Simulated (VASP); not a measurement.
A run of VASP 6.6.1 is set up as follows.

INCAR

```
SYSTEM = InP
  ALGO = Normal
  EDIFF = 1E-6
  ENCUT = 500
  GGA = PE
  GGA_COMPAT = .FALSE.
  ISIF = 2
  ISMEAR = 0
  IVDW = 12
  LASPH = .TRUE.
  LCHARG = .TRUE.
  LELF = .TRUE.
  LREAL = .FALSE.
  LVHAR = .TRUE.
  LWAVE = .FALSE.
  NBANDS = 16
  NELM = 120
  PREC = Accurate
  SIGMA = 0.02
```

The input KPOINTS:

```
k-points
0
G
  8 8 8
  0 0 0
```

File POSCAR:

```
InP
1.0
    0.0000000000      2.9471873851      2.9471873851
    2.9471873851      0.0000000000      2.9471873851
    2.9471873851      2.9471873851      0.0000000000
In P
1 1
Direct
    0.0000000000      0.0000000000      0.0000000000
    0.2500000000      0.2500000000      0.2500000000
```

Potentials or basis: VASP PAW PBE potentials, release 64 (In_d, P).

The run is started by

```sh
$ cat potpaw_PBE.64/In_d/POTCAR potpaw_PBE.64/P/POTCAR > POTCAR
$ mpirun -np 1 vasp_std > vasp.out
```

Question: Predict the pressure.

Answer: -0.1 GPa.

Question: What does it give for the dispersion energy per atom?

Answer: -0.308 eV.

Question: What does it give for the band gap on the k mesh?

Answer: 0.62 eV.

Caveat: semilocal functionals underestimate gaps, and a narrow one can read as zero; spin-orbit coupling is left out, which moves the levels of the heavy elements.

Cost: the PBE+D3(BJ) single point behind this (2 atoms in its input) took 32 s of wall time on one MPI rank of Intel Xeon (Emerald Rapids). The host was shared, so the time is rough.
